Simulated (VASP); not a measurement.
# MoS2 in VASP: notebook

The runs below take MoS2 through single point, with PBE, r2SCAN.

Everything below comes from runs of VASP 6.6.1. Logs are shortened: lines on timing, memory, paths and dates and some standing lists are left out, and cuts for length are marked.

## 1. The cell of the first run

The cell holds a slab with vacuum, 3 atoms: a = 3.185 Å, b = 3.185 Å, c = 26.251 Å, α = 90.00°, β = 90.00°, γ = 60.00°.

## 2. Single point, PBE

Contents of INCAR:

```
ALGO = Normal
DIPOL = 0.5 0.5 0.500
EDIFF = 1E-6
ENCUT = 400
GGA = PE
GGA_COMPAT = False
IDIPOL = 3
ISIF = 2
ISMEAR = 0
LASPH = True
LCHARG = True
LDIPOL = True
LELF = True
LREAL = False
LVACPOTAV = True
LVHAR = True
LWAVE = False
NBANDS = 20
NELM = 120
NELMDL = -8
PREC = Accurate
SIGMA = 0.02
```

Contents of KPOINTS:

```
k-points
0
Gamma
  6 6 1
```

Contents of POSCAR:

```
MoS2
1.0
    3.1847944550      0.0000000000      0.0000000000
    1.5923972280      2.7581129040      0.0000000000
    0.0000000000      0.0000000000     26.2508795860
S Mo
2 1
Direct
    0.6666666667      0.6666666667      0.4404698082
    0.6666666667      0.6666666667      0.5595301918
    0.3333333333      0.3333333333      0.5000006507
```

Potentials or basis: VASP PAW PBE potentials, release 64 (S, Mo_sv).

Run with:

```sh
cat potpaw_PBE.64/S/POTCAR potpaw_PBE.64/Mo_sv/POTCAR > POTCAR
mpirun -np 1 vasp_std > vasp.out
```

OUTCAR:

```text
EDIFF = 1E-6
   ENCUT = 400
   GGA = PE
   ISIF = 2
   ISMEAR = 0
   LASPH = True
   LREAL = False
   NELM = 120
   NELMDL = -8
   PREC = Accurate

 ion  position               nearest neighbor table
   1  0.667  0.667  0.440-   3 2.41   3 2.41   3 2.41
   2  0.667  0.667  0.560-   3 2.41   3 2.41   3 2.41
   3  0.333  0.333  0.500-   2 2.41   2 2.41   2 2.41   1 2.41   1 2.41   1 2.41

  LATTYP: Found a hexagonal cell.
 ALAT       =     3.1847944554
 C/A-ratio  =     8.2425663426

  Lattice vectors:

 A1 = (  -1.5923972280,  -2.7581129040,   0.0000000000)
 A2 = (   3.1847944550,   0.0000000000,   0.0000000000)
 A3 = (   0.0000000000,   0.0000000000,  26.2508795860)

Analysis of symmetry for initial positions (statically):
=====================================================================
 Subroutine PRICEL returns:
 Original cell was already a primitive cell.

 Routine SETGRP: Setting up the symmetry group for a
 hexagonal supercell.

 Subroutine GETGRP returns: Found 12 space group operations
 (whereof 12 operations were pure point group operations)
 out of a pool of 24 trial point group operations.

The static configuration has the point symmetry D_3h.

Analysis of symmetry for dynamics (positions and initial velocities):
=====================================================================
 Subroutine PRICEL returns:
 Original cell was already a primitive cell.

 Routine SETGRP: Setting up the symmetry group for a
 hexagonal supercell.

 Subroutine GETGRP returns: Found 12 space group operations
 (whereof 12 operations were pure point group operations)
 out of a pool of 24 trial point group operations.

The dynamic configuration has the point symmetry D_3h.

 Subroutine INISYM returns: Found 12 space group operations
 (whereof 12 operations are pure point group operations),
 and found     1 'primitive' translations

----------------------------------------------------------------------------------------

                                     Primitive cell

  volume of cell :     230.5883

  direct lattice vectors                    reciprocal lattice vectors
     3.184794455  0.000000000  0.000000000     0.313992006 -0.181283369  0.000000000
     1.592397228  2.758112904  0.000000000     0.000000000  0.362566738  0.000000000
     0.000000000  0.000000000 26.250879586     0.000000000  0.000000000  0.038093962

  length of vectors
[... 67 lines left out ...]
   LREAL  =      F    real-space projection
   EDIFFG = 0.1E-04   stopping-criterion for IOM
   NSW    =      0    number of steps for IOM
   IBRION =     -1    ionic relax: 0-MD 1-quasi-New 2-CG
   NFREE  =      0    steps in history (QN), initial steepest desc. (CG)
   ISIF   =      2    stress and relaxation
   ISYM   =      2    0-nonsym 1-usesym 2-fastsym
   POTIM  = 0.5000    time-step for ionic-motion
   TEBEG  =    0.0;   TEEND  =   0.0 temperature during run
   PSTRESS=    0.0 pullay stress
   NELECT =      26.0000    total number of electrons
   NUPDOWN=      -1.0000    fix difference up-down
   EMIN   =  10.00;   EMAX   =-10.00  energy-range for DOS
   EFERMI =   0.00;   METHOD = LEGACY
   ISMEAR =     0;   SIGMA  =   0.02  broadening in eV -4-tet -1-fermi 0-gaus
   EFERMI_NEDOS =   21; number of points for ismear=-14 and -15
   IALGO  =     38    algorithm
   IMIX   =      4    mixing-type and parameters
     AMIX     =   0.40;   BMIX     =  1.00
     AMIX_MAG =   1.60;   BMIX_MAG =  1.00
  volume/ion in A,a.u.               =      76.86       518.70
  Fermi-wavevector in a.u.,A,eV,Ry     =   0.790897  1.494579  8.510700  0.625519
  Thomas-Fermi vector in A             =   1.896330
   LORBIT       =      0    0 simple, 1 ext, 2 COOP (PROOUT), +10 PAW based schemes
   GGA     = PE    functional components
   LHFCALC =     F    Hartree Fock is set to
   AEXX    =    0.0000 exact exchange contribution
   IVDW    =     0    specifies the selected vdW correction
   LEPSILON=     F    determine dielectric tensor
   LRPA    =     F    only Hartree local field effects (RPA)
 non-spin polarized calculation
 Gauss-broadening in eV      SIGMA  =   0.02
  energy-cutoff  :      400.00
  volume of cell :      230.59
 maximum number of plane-waves:      4215
 NGX is ok and might be reduce to    24

 number of electron      26.0000000 magnetization

 dipolmoment           0.000000      0.000000     -0.000198 electrons x Angstroem

 Free energy of the ion-electron system (eV)
  ---------------------------------------------------
  ext. energy  EPLUGINS =         0.00000000
  ---------------------------------------------------
  free energy    TOTEN  =       -21.84809937 eV

  energy without entropy =      -21.84809937  energy(sigma->0) =      -21.84809937

 E-fermi :  -2.8640     XC(G=0):  -2.9283

 val. band max:       -2.9570968810   @ k =   0.0000   0.0000   0.0000
 cond. band min:      -1.2898801338   @ k =  -0.3333   0.3333   0.0000
 fundamental gap:      1.6672167472
 Fermi energy:        -2.8640494115

 k-point     1 :       0.0000    0.0000    0.0000
  band No.  band energies     occupation
      1     -63.8183      2.00000
      2     -37.9612      2.00000
      3     -37.7559      2.00000
      4     -37.7559      2.00000
      5     -17.0186      2.00000
      6     -15.7214      2.00000
[... 150 lines left out ...]
     19       4.6663      0.00000
     20       6.6626      0.00000

------------------------ aborting loop because EDIFF is reached ----------------------------------------

  FORCE on cell =-STRESS in cart. coord.  units (eV):
  Direction    XX          YY          ZZ          XY          YZ          ZX
  --------------------------------------------------------------------------------------
  -------------------------------------------------------------------------------------
  Total       -0.1329360     -0.1329360     -0.1413526     -0.0000000     -0.0000000      0.0000000
  in kB       -0.9236682     -0.9236682     -0.9821483     -0.0000000     -0.0000000      0.0000000
  external PRESSURE =      -0.9431616 kB  Pullay stress =       0.0000000 kB

 VOLUME and BASIS-vectors are now :
 -----------------------------------------------------------------------------
  energy-cutoff  :      400.00
  volume of cell :      230.59
      direct lattice vectors                 reciprocal lattice vectors
     3.184794455  0.000000000  0.000000000     0.313992006 -0.181283369  0.000000000
     1.592397228  2.758112904  0.000000000     0.000000000  0.362566738  0.000000000
     0.000000000  0.000000000 26.250879586     0.000000000  0.000000000  0.038093962

 POSITION                                       TOTAL-FORCE (eV/Angst)
 -----------------------------------------------------------------------------------
      3.18479      1.83874     11.56272        -0.000000     -0.000000      0.005304
      3.18479      1.83874     14.68816        -0.000000     -0.000000     -0.005304
      1.59240      0.91937     13.12546         0.000000      0.000000      0.000000
 -----------------------------------------------------------------------------------
    total drift:                                0.000000      0.000000     -0.056857

  FREE ENERGIE OF THE ION-ELECTRON SYSTEM (eV)
  ---------------------------------------------------
  free  energy   TOTEN  =       -21.8480993740 eV

  energy  without entropy=      -21.8480993740  energy(sigma->0) =      -21.84809937

 vacuum level on the upper side and lower side of the slab         2.961         2.965
```

OSZICAR:

```text
N       E                     dE             d eps       ncg     rms          rms(c)
DAV:   1     0.130342179198E+03    0.13034E+03   -0.11867E+04   392   0.802E+02
DAV:   2    -0.125406799420E+02   -0.14288E+03   -0.14024E+03   404   0.199E+02
DAV:   3    -0.232390601920E+02   -0.10698E+02   -0.10647E+02   372   0.498E+01
[... 17 lines left out ...]
DAV:  21    -0.218480707940E+02   -0.28125E-04   -0.17182E-06   292   0.396E-03    0.236E-03
DAV:  22    -0.218480912814E+02   -0.20487E-04   -0.82461E-07   264   0.361E-03    0.693E-04
DAV:  23    -0.218480946357E+02   -0.33542E-05   -0.97304E-08   248   0.136E-03    0.561E-04
DAV:  24    -0.218480989009E+02   -0.42652E-05   -0.16676E-07   252   0.922E-04    0.220E-04
DAV:  25    -0.218480993740E+02   -0.47311E-06   -0.52886E-09   208   0.275E-04
   1 F= -.21848099E+02 E0= -.21848099E+02  d E =-.126701E-12
```

It took 49 s on 1 thread of Intel Xeon 8481C, shared host; peak memory 0.29 GiB.

Results:

```
Free energy            : -21.8481 eV
Largest force          : 0.005 eV/Å
Band gap on the k mesh : 1.67 eV (least direct gap 1.68 eV)
```

Forces in eV/Å, atoms in the order of the input:
```
S    0.000  0.000  0.005
S    0.000  0.000 -0.005
Mo   0.000  0.000  0.000
```

## 3. Single point, r2SCAN

This run uses another cell than the first one.

Contents of POSCAR:

```
MoS2
1.0
    3.1836809010      0.0000000000      0.0000000000
    1.5918404510      2.7571485370      0.0000000000
    0.0000000000      0.0000000000     26.2100318810
S Mo
2 1
Direct
    0.6666666667      0.6666666667      0.4407666508
    0.6666666667      0.6666666667      0.5592333492
    0.3333333333      0.3333333333      0.5000000000
```

Contents of INCAR.step1:

```
  PREC = Accurate
  ENCUT = 440
  ISMEAR = 0
  SIGMA = 0.02
  LREAL = False
  LASPH = True
  NELM = 120
  LDIPOL = True
  IDIPOL = 3
  DIPOL = 0.5 0.5 0.500
  NBANDS = 20
  GGA = PE
  ALGO = Normal
  EDIFF = 1E-5
  LWAVE = True
  LCHARG = False
  GGA_COMPAT = False
  NELMDL = -8
```

Contents of INCAR.step2:

```
  PREC = Accurate
  ENCUT = 440
  EDIFF = 1E-6
  ISMEAR = 0
  SIGMA = 0.02
  LREAL = False
  LASPH = True
  NELM = 120
  ALGO = Normal
  ISIF = 2
  LWAVE = False
  LCHARG = False
  LDIPOL = True
  IDIPOL = 3
  DIPOL = 0.5 0.5 0.500
  METAGGA = R2SCAN
  LMIXTAU = True
  NBANDS = 20
  ISTART = 1
  GGA_COMPAT = False
```

Contents of KPOINTS:

```
Automatic mesh
0
Gamma
  12 12 1
```

Potentials or basis: VASP PAW PBE potentials, release 64 (S, Mo_sv).

Run with:

```sh
cat potpaw_PBE.64/S/POTCAR potpaw_PBE.64/Mo_sv/POTCAR > POTCAR
cp INCAR.step1 INCAR
mpirun -np 1 vasp_std > vasp.out
cp INCAR.step2 INCAR
mpirun -np 1 vasp_std > vasp.out
```

Wall time 7.3 min (1 thread of Intel Xeon (Emerald Rapids), shared host); peak memory 0.38 GiB.

The run converged. Its results:

| Property | Result |
| --- | --- |
| Free energy | -45.0003 eV |
| Band gap on the k mesh | 1.69 eV (least direct gap 1.77 eV) |

Levels at points of the mesh, in eV from the valence-band top:
```csv
k point,band 10,band 11,band 12,band 13,band 14,band 15,band 16,band 17
"(0.00, 0.00, 0.00)",-1.91,-1.71,-1.71,0.00,2.89,2.89,3.15,3.15
"(0.50, 0.00, 0.00)",-3.43,-2.04,-1.17,-0.70,2.32,2.86,4.16,4.53
```

Caveat: the PAW data sets were made with another functional, which shifts forces and pressure a little.
